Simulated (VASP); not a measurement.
# NaTa3O2 (P6/mmm) in VASP: a series of runs

The runs below take NaTa3O2 through single point, with PBE.

Program: VASP 6.6.1. These are calculated values, not measurements. Logs are shortened: lines on timing, memory, paths and dates and some standing lists are left out, and cuts for length are marked.

## (1) The cell of the first run

Symmetry: P6/mmm, No. 191, hexagonal system. Conventional cell: a = 4.990 Å, b = 4.990 Å, c = 4.346 Å, α = 90.00°, β = 90.00°, γ = 120.00°. Na (site symmetry 6/mmm) has 2 Ta at 2.17 Å and 6 O at 2.88 Å within 2.9 Å. Within 2.9 Å of Ta (site symmetry 6/mmm) lie 2 Na at 2.17 Å and 6 Ta at 2.88 Å. Within 2.9 Å of Ta (site symmetry -6m2) lie 2 O at 2.17 Å and 6 Ta at 2.88 Å. Within 2.9 Å of O (site symmetry -6m2) lie 2 Ta at 2.17 Å and 3 O at 2.88 Å and 3 Na at 2.88 Å.

The cell was generated, and may not be a known phase.

## (2) Single point, PBE

File INCAR:

```
SYSTEM = NaTa3O2
PREC = Accurate ; ENCUT = 600
EDIFF = 1E-6 ; ISMEAR = 0
SIGMA = 0.2 ; LREAL = .FALSE.
LASPH = .TRUE. ; NELM = 120
ALGO = Normal ; ISIF = 2
LWAVE = .FALSE. ; LCHARG = .FALSE.
GGA = PE ; NBANDS = 35
GGA_COMPAT = .FALSE.
```

File KPOINTS:

```
Automatic mesh
0
G
  4 4 3
  0 0 0
```

File POSCAR:

```
NaTa3O2
1.0
    4.9895625093      0.0000000030      0.0000000000
   -2.4947812573      4.3210878853      0.0000000000
    0.0000000000      0.0000000000      4.3464240979
Na Ta O
1 3 2
Direct
    0.0000000000      0.0000000000      0.5000000000
    0.0000000000      0.0000000000      0.0000000000
    0.3333333333      0.6666666667      0.0000000000
    0.6666666667      0.3333333333      0.0000000000
    0.3333333333      0.6666666667      0.5000000000
    0.6666666667      0.3333333333      0.5000000000
```

Potentials or basis: VASP PAW PBE potentials, release 64 (Na_pv, Ta_pv, O).

The run is started by

```sh
$ cat potpaw_PBE.64/Na_pv/POTCAR potpaw_PBE.64/Ta_pv/POTCAR potpaw_PBE.64/O/POTCAR > POTCAR
$ mpirun -np 1 vasp_std > vasp.out
```

OUTCAR:

```text
SYSTEM = NaTa3O2
   PREC = Accurate
   ENCUT = 600
   EDIFF = 1E-6
   ISMEAR = 0
   LREAL = .FALSE.
   LASPH = .TRUE.
   NELM = 120
   ISIF = 2
   GGA = PE

 ion  position               nearest neighbor table
   1  0.000  0.000  0.500-   2 2.17   2 2.17
   2  0.000  0.000  0.000-   1 2.17   1 2.17   4 2.88   3 2.88   4 2.88   3 2.88   4 2.88   3 2.88

   3  0.333  0.667  0.000-   5 2.17   5 2.17   4 2.88   4 2.88   2 2.88   2 2.88   2 2.88   4 2.88

   4  0.667  0.333  0.000-   6 2.17   6 2.17   3 2.88   3 2.88   2 2.88   2 2.88   2 2.88   3 2.88

   5  0.333  0.667  0.500-   3 2.17   3 2.17
   6  0.667  0.333  0.500-   4 2.17   4 2.17

  LATTYP: Found a hexagonal cell.
 ALAT       =     4.9895625093
 C/A-ratio  =     0.8711032460

  Lattice vectors:

 A1 = (   4.9895625093,   0.0000000030,   0.0000000000)
 A2 = (  -2.4947812573,   4.3210878853,   0.0000000000)
 A3 = (   0.0000000000,   0.0000000000,   4.3464240979)

Analysis of symmetry for initial positions (statically):
=====================================================================
 Subroutine PRICEL returns:
 Original cell was already a primitive cell.

 Routine SETGRP: Setting up the symmetry group for a
 hexagonal supercell.

 Subroutine GETGRP returns: Found 24 space group operations
 (whereof 24 operations were pure point group operations)
 out of a pool of 24 trial point group operations.

The static configuration has the point symmetry D_6h.

Analysis of symmetry for dynamics (positions and initial velocities):
=====================================================================
 Subroutine PRICEL returns:
 Original cell was already a primitive cell.

 Routine SETGRP: Setting up the symmetry group for a
 hexagonal supercell.

 Subroutine GETGRP returns: Found 24 space group operations
 (whereof 24 operations were pure point group operations)
 out of a pool of 24 trial point group operations.

The dynamic configuration has the point symmetry D_6h.

 Subroutine INISYM returns: Found 24 space group operations
 (whereof 24 operations are pure point group operations),
 and found     1 'primitive' translations

----------------------------------------------------------------------------------------

                                     Primitive cell

  volume of cell :      93.7104

  direct lattice vectors                    reciprocal lattice vectors
     4.989562509  0.000000003  0.000000000     0.200418373  0.115711602  0.000000000
    -2.494781257  4.321087885  0.000000000    -0.000000000  0.231423203  0.000000000
     0.000000000  0.000000000  4.346424098     0.000000000  0.000000000  0.230074189

  length of vectors
     4.989562509  4.989562509  4.346424098     0.231423203  0.231423203  0.230074189

  position of ions in fractional coordinates (direct lattice)
     0.000000000  0.000000000  0.500000000
     0.000000000  0.000000000  0.000000000
     0.333333333  0.666666667  0.000000000
     0.666666667  0.333333333  0.000000000
     0.333333333  0.666666667  0.500000000
     0.666666667  0.333333333  0.500000000

  ion indices of the primitive-cell ions
   primitive index   ion index
                 1           1
                 2           2
                 3           3
                 4           4
                 5           5
                 6           6

----------------------------------------------------------------------------------------

 KPOINTS: Automatic mesh

Automatic generation of k-mesh.
 Grid dimensions read from file:
 generate k-points for:    4    4    3

 Generating k-lattice:

  Cartesian coordinates                     Fractional coordinates (reciprocal lattice)
     0.050104593  0.028927900  0.000000000     0.250000000  0.000000000  0.000000000
    -0.000000000  0.057855801  0.000000000     0.000000000  0.250000000  0.000000000
     0.000000000  0.000000000  0.076691396     0.000000000  0.000000000  0.333333333

  Length of vectors
     0.057855801  0.057855801  0.076691396

  Shift w.r.t. Gamma in fractional coordinates (k-lattice)
     0.000000000  0.000000000  0.000000000

 Subroutine IBZKPT returns following result:
 ===========================================

 Found      8 irreducible k-points:

 Following reciprocal coordinates:
            Coordinates               Weight
  0.000000  0.000000  0.000000      1.000000
  0.250000  0.000000  0.000000      6.000000
  0.500000  0.000000  0.000000      3.000000
  0.250000  0.250000  0.000000      6.000000
  0.000000  0.000000  0.333333      2.000000
  0.250000  0.000000  0.333333     12.000000
  0.500000  0.000000  0.333333      6.000000
  0.250000  0.250000  0.333333     12.000000
   k-points           NKPTS =      8   k-points in BZ     NKDIM =      8   number of bands    NBANDS=     35
   number of dos      NEDOS =    301   number of ions     NIONS =      6
   total plane-waves  NPLWV =  57600
   dimension x,y,z NGX =    40 NGY =   40 NGZ =   36
   dimension x,y,z NGXF=    80 NGYF=   80 NGZF=   72
[... 51 lines left out ...]

 number of electron      52.0000007 magnetization

 Free energy of the ion-electron system (eV)
  ---------------------------------------------------
  ext. energy  EPLUGINS =         0.00000000
  ---------------------------------------------------
  free energy    TOTEN  =       -44.38596689 eV

  energy without entropy =      -44.15755151  energy(sigma->0) =      -44.27175920

 E-fermi :   4.0406     XC(G=0): -11.2215

 val. band max:        4.0398710962   @ k =   0.5000   0.0000   0.3333
 cond. band min:       4.0751594834   @ k =   0.2500   0.2500   0.0000
 fundamental gap:      0.0352883872
 Fermi energy:         4.0406003408

 k-point     1 :       0.0000    0.0000    0.0000
  band No.  band energies     occupation
      1     -30.9591      2.00000
      2     -30.6256      2.00000
      3     -30.6256      2.00000
      4     -30.5660      2.00000
      5     -30.4706      2.00000
      6     -30.4084      2.00000
[... 27 lines left out ...]
     34       7.9006      0.00000
     35       8.1402      0.00000

 k-point     2 :       0.2500    0.0000    0.0000
  band No.  band energies     occupation
      1     -30.9508      2.00000
      2     -30.7585      2.00000
      3     -30.6595      2.00000
      4     -30.5604      2.00000
      5     -30.4852      2.00000
      6     -30.2348      2.00000
[... 27 lines left out ...]
     34       7.6171      0.00000
     35       8.1343      0.00000

 k-point     3 :       0.5000    0.0000    0.0000
  band No.  band energies     occupation
      1     -30.9424      2.00000
      2     -30.8356      2.00000
      3     -30.5475      2.00000
      4     -30.5092      2.00000
      5     -30.5071      2.00000
      6     -30.3438      2.00000
[... 27 lines left out ...]
     34       7.8907      0.00000
     35       8.2567      0.00000

 k-point     4 :       0.2500    0.2500    0.0000
  band No.  band energies     occupation
      1     -30.9426      2.00000
      2     -30.7261      2.00000
      3     -30.6508      2.00000
      4     -30.5454      2.00000
      5     -30.5091      2.00000
      6     -30.3477      2.00000
[... 27 lines left out ...]
     34       7.3128      0.00000
     35       8.2465      0.00000

 k-point     5 :       0.0000    0.0000    0.3333
  band No.  band energies     occupation
      1     -30.8066      2.00000
      2     -30.6247      2.00000
      3     -30.6247      2.00000
      4     -30.5742      2.00000
      5     -30.4929      2.00000
      6     -30.4065      2.00000
[... 27 lines left out ...]
     34       8.4262      0.00000
     35       8.4262      0.00000

 k-point     6 :       0.2500    0.0000    0.3333
  band No.  band energies     occupation
      1     -30.7908      2.00000
      2     -30.7570      2.00000
      3     -30.6581      2.00000
      4     -30.5757      2.00000
      5     -30.5078      2.00000
      6     -30.2336      2.00000
[... 27 lines left out ...]
     34       8.2188      0.00000
     35       9.1006      0.00000

 k-point     7 :       0.5000    0.0000    0.3333
  band No.  band energies     occupation
      1     -30.8339      2.00000
      2     -30.7739      2.00000
      3     -30.5721      2.00000
      4     -30.5290      2.00000
      5     -30.5082      2.00000
      6     -30.3425      2.00000
[... 27 lines left out ...]
     34       8.0164      0.00000
     35       8.2097      0.00000

 k-point     8 :       0.2500    0.2500    0.3333
  band No.  band energies     occupation
      1     -30.7745      2.00000
      2     -30.7249      2.00000
      3     -30.6491      2.00000
      4     -30.5680      2.00000
      5     -30.5325      2.00000
      6     -30.3466      2.00000
[... 27 lines left out ...]
     34       8.0570      0.00000
     35       9.5527      0.00000

------------------------ aborting loop because EDIFF is reached ----------------------------------------

  FORCE on cell =-STRESS in cart. coord.  units (eV):
  Direction    XX          YY          ZZ          XY          YZ          ZX
  --------------------------------------------------------------------------------------
  -------------------------------------------------------------------------------------
  Total        0.2522654      0.2522654      0.4302830     -0.0000000      0.0000000     -0.0000000
  in kB        4.3130113      4.3130113      7.3566000     -0.0000000      0.0000000     -0.0000000
  external PRESSURE =       5.3275409 kB  Pullay stress =       0.0000000 kB

 VOLUME and BASIS-vectors are now :
 -----------------------------------------------------------------------------
  energy-cutoff  :      600.00
  volume of cell :       93.71
      direct lattice vectors                 reciprocal lattice vectors
     4.989562509  0.000000003  0.000000000     0.200418373  0.115711602  0.000000000
    -2.494781257  4.321087885  0.000000000    -0.000000000  0.231423203  0.000000000
     0.000000000  0.000000000  4.346424098     0.000000000  0.000000000  0.230074189

 POSITION                                       TOTAL-FORCE (eV/Angst)
 -----------------------------------------------------------------------------------
      0.00000      0.00000      2.17321        -0.000000     -0.000000     -0.000000
      0.00000      0.00000      0.00000        -0.000000     -0.000000     -0.000000
     -0.00000      2.88073      0.00000         0.000000     -0.000000     -0.000000
      2.49478      1.44036      0.00000        -0.000000      0.000000      0.000000
     -0.00000      2.88073      2.17321        -0.000000     -0.000000      0.000000
      2.49478      1.44036      2.17321         0.000000      0.000000     -0.000000
 -----------------------------------------------------------------------------------
    total drift:                                0.000000     -0.000000     -0.000000

  FREE ENERGIE OF THE ION-ELECTRON SYSTEM (eV)
  ---------------------------------------------------
  free  energy   TOTEN  =       -44.3859668854 eV

  energy  without entropy=      -44.1575515121  energy(sigma->0) =      -44.27175920
```

Wall time 66 s (1 thread of Intel Xeon 8259CL, shared host); peak memory 0.24 GiB.

What came out:

```yaml
Free_energy: -44.3860 eV
Pressure: 0.5 GPa
Band_gap_on_the_k_mesh: zero (bands 26 and 27 overlap by 0.50 eV)
```

Caveat: the k points lie up to 0.48 Å⁻¹ apart, too coarse for converged energies and pressures of a metal; spin-orbit coupling is left out, which moves the levels of the heavy elements.

## (3) Single point, PBE

This run uses another cell than the first one, of 14.85 Å³/atom.

File INCAR:

```
SYSTEM = NaTa3O2
PREC = Accurate
ENCUT = 600
EDIFF = 1E-6
ISMEAR = 0
SIGMA = 0.2
LREAL = .FALSE.
LASPH = .TRUE.
NELM = 120
ALGO = Normal
ISIF = 2
LWAVE = .FALSE.
LCHARG = .FALSE.
GGA = PE
NBANDS = 35
GGA_COMPAT = .FALSE.
```

File KPOINTS:

```
Automatic mesh
0
G
  4 4 5
  0 0 0
```

File POSCAR:

```
NaTa3O2
1.0
    6.1517375031      0.0000000000      0.0000000000
   -3.0758687516      5.3275609551      0.0000000000
    0.0000000000      0.0000000000      2.7187006798
Na Ta O
1 3 2
Direct
    0.0000000000      0.0000000000      0.0000000000
    0.0000000000      0.5000000000      0.5000000000
    0.5000000000      0.0000000000      0.5000000000
    0.5000000000      0.5000000000      0.5000000000
    0.6666666667      0.3333333333      0.0000000000
    0.3333333333      0.6666666667      0.0000000000
```

Potentials or basis: VASP PAW PBE potentials, release 64 (Na_pv, Ta_pv, O).

The run is started by

```sh
$ cat potpaw_PBE.64/Na_pv/POTCAR potpaw_PBE.64/Ta_pv/POTCAR potpaw_PBE.64/O/POTCAR > POTCAR
$ mpirun -np 1 vasp_std > vasp.out
```

It took 85 s on 1 thread of Intel Xeon 8259CL, shared host; peak memory 0.25 GiB.

Results (log left out):

| Item | Value |
| --- | --- |
| Free energy | -49.5270 eV |
| Pressure | 0.1 GPa |
| Band gap on the k mesh | zero (bands 26 and 27 overlap by 0.25 eV) |

Stress tensor (GPa, compression positive):
```
0.07 0.00 0.00
0.00 0.07 0.00
0.00 0.00 0.23
```

Levels at points of the mesh, in eV from the Fermi level:
```
           k point  band 22  band 23  band 24  band 25  band 26  band 27  band 28  band 29  band 30  band 31
(0.00, 0.00, 0.00)    -3.43    -2.69    -2.69    -0.64    -0.64     0.98     0.98     1.37     2.74     2.74
(0.50, 0.00, 0.00)    -2.87    -2.61    -2.44    -2.05    -1.05     0.15     0.44     1.82     2.54     3.21
```

Caveat: the k points lie up to 0.46 Å⁻¹ apart; spin-orbit coupling is left out, which moves the levels of the heavy elements.

## (4) Single point, PBE

This run uses another cell than the first one, of 14.83 Å³/atom.

File INCAR:

```
SYSTEM = NaTa3O2
ALGO = Normal
EDIFF = 1E-6
ENCUT = 600
GGA = PE
GGA_COMPAT = .False.
ISIF = 2
ISMEAR = 0
LASPH = .True.
LCHARG = .False.
LREAL = .False.
LWAVE = .False.
NBANDS = 35
NELM = 120
PREC = Accurate
SIGMA = 0.2
```

File KPOINTS:

```
k-points
0
Gamma
  4 4 5
  0 0 0
```

File POSCAR:

```
NaTa3O2
1.0
    6.1459837092     -0.0000000033      0.0000000000
   -3.0729918517      5.3225780250      0.0000000000
    0.0000000000      0.0000000000      2.7207449752
Na Ta O
1 3 2
Direct
    0.0000000000      0.0000000000      0.0000000000
    0.5000000000      0.0000000000      0.5000000000
    0.5000000000      0.5000000000      0.5000000000
    0.0000000000      0.5000000000      0.5000000000
    0.3333333333      0.6666666667      0.0000000000
    0.6666666667      0.3333333333      0.0000000000
```

The run is started by

```sh
$ cat potpaw_PBE.64/Na_pv/POTCAR potpaw_PBE.64/Ta_pv/POTCAR potpaw_PBE.64/O/POTCAR > POTCAR
$ mpirun -np 1 vasp_std > vasp.out
```

Run time: 90 s. Hardware: 1 thread of Intel Xeon 8259CL, shared host; peak memory 0.25 GiB.

Results (log left out):

| Item | Value |
| --- | --- |
| Free energy | -49.5268 eV |
| Pressure | 0.2 GPa |
| Band gap on the k mesh | zero (bands 26 and 27 overlap by 0.25 eV) |

Stress tensor (GPa, compression positive):
```
0.28 0.00 0.00
0.00 0.28 0.00
0.00 0.00 0.12
```

Levels at points of the mesh, in eV from the Fermi level:
| k point | band 24 | band 25 | band 26 | band 27 | band 28 | band 29 |
| --- | --- | --- | --- | --- | --- | --- |
| (0.00, 0.00, 0.00) | -2.69 | -0.64 | -0.64 | 0.99 | 0.99 | 1.36 |
| (0.50, 0.00, 0.00) | -2.44 | -2.04 | -1.04 | 0.15 | 0.44 | 1.83 |

Caveat: the k points lie up to 0.46 Å⁻¹ apart; spin-orbit coupling is left out, which moves the levels of the heavy elements.

## (5) Single point, PBE

This run uses another cell than the first one, of 14.99 Å³/atom.

File INCAR:

```
SYSTEM = NaTa3O2
PREC     = Accurate       ! precision mode
ENCUT    = 600            ! plane-wave cutoff, eV
EDIFF    = 1E-6           ! SCF threshold, eV
ISMEAR   = 0              ! smearing method
SIGMA    = 0.2            ! smearing width, eV
LREAL    = .FALSE.        ! projectors in reciprocal space
LASPH    = .TRUE.         ! aspherical terms in the spheres
NELM     = 120            ! most SCF steps
ALGO     = Normal         ! electronic algorithm
ISIF     = 2              ! what is computed and relaxed
LWAVE    = .FALSE.        ! write WAVECAR
LCHARG   = .FALSE.        ! write CHGCAR
GGA      = PE             ! functional
NBANDS   = 35             ! bands
GGA_COMPAT= .FALSE.
```

File KPOINTS:

```
regular mesh
0
G
  4 4 5
  0 0 0
```

File POSCAR:

```
NaTa3O2
1.0
    6.2094393395      0.0000000035      0.0000000000
   -3.1047196727      5.3775322095      0.0000000000
    0.0000000000      0.0000000000      2.6937088952
Na Ta O
1 3 2
Direct
    0.0000000000      0.0000000000      0.0000000000
    0.5000000000      0.0000000000      0.0000000000
    0.0000000000      0.5000000000      0.0000000000
    0.5000000000      0.5000000000      0.0000000000
    0.3333333333      0.6666666667      0.5000000000
    0.6666666667      0.3333333333      0.5000000000
```

The run is started by

```sh
$ cat potpaw_PBE.64/Na_pv/POTCAR potpaw_PBE.64/Ta_pv/POTCAR potpaw_PBE.64/O/POTCAR > POTCAR
$ mpirun -np 1 vasp_std > vasp.out
```

It took 88 s on 1 thread of Intel Xeon 8259CL, shared host; peak memory 0.25 GiB.

The run converged. Its results:

| Item | Value |
| --- | --- |
| Free energy | -49.1874 eV |
| Pressure | 0.3 GPa |
| Band gap on the k mesh | zero (bands 26 and 27 overlap by 0.20 eV) |

Stress tensor (GPa, compression positive):
```
0.28 0.00 0.00
0.00 0.28 0.00
0.00 0.00 0.37
```

Levels at points of the mesh, in eV from the Fermi level:
| k point | band 22 | band 23 | band 24 | band 25 | band 26 | band 27 | band 28 | band 29 | band 30 | band 31 |
| --- | --- | --- | --- | --- | --- | --- | --- | --- | --- | --- |
| (0.00, 0.00, 0.00) | -3.37 | -2.72 | -2.72 | -0.77 | -0.77 | 0.89 | 0.89 | 1.49 | 2.79 | 2.79 |
| (0.50, 0.00, 0.00) | -2.91 | -2.64 | -2.48 | -2.12 | -1.15 | 0.14 | 0.40 | 1.64 | 2.61 | 3.29 |

Caveat: the k points lie up to 0.47 Å⁻¹ apart; spin-orbit coupling is left out, which moves the levels of the heavy elements.

## (6) Summary

| cell | k mesh | gap on the mesh (eV) | pressure (GPa) |
| --- | --- | --- | --- |
| a = 4.990, b = 4.990, c = 4.346 Å, angles 90.0, 90.0, 120.0°, 6 atoms, atomic positions A | 4 × 4 × 3 | none | 0.5 |
| a = 6.152, b = 6.152, c = 2.719 Å, angles 90.0, 90.0, 120.0°, 6 atoms, atomic positions B | 4 × 4 × 5 | none | 0.1 |
| a = 6.146, b = 6.146, c = 2.721 Å, angles 90.0, 90.0, 120.0°, 6 atoms, atomic positions B | 4 × 4 × 5 | none | 0.2 |
| a = 6.209, b = 6.209, c = 2.694 Å, angles 90.0, 90.0, 120.0°, 6 atoms, atomic positions C | 4 × 4 × 5 | none | 0.3 |

Alike in all rows: task single point; level PBE; potentials or basis VASP PAW PBE potentials, release 64 (Na_pv, Ta_pv, O); no spin polarisation; cutoff (eV) 600; smearing gaussian 0.2 eV.

Caveats: all runs use coarse meshes; spin-orbit coupling is left out, which moves the levels of the heavy elements.

Absolute energies hang on the potentials; compare differences alone.

The gap in the log of VASP goes by the Fermi energy; the results here count the filled bands.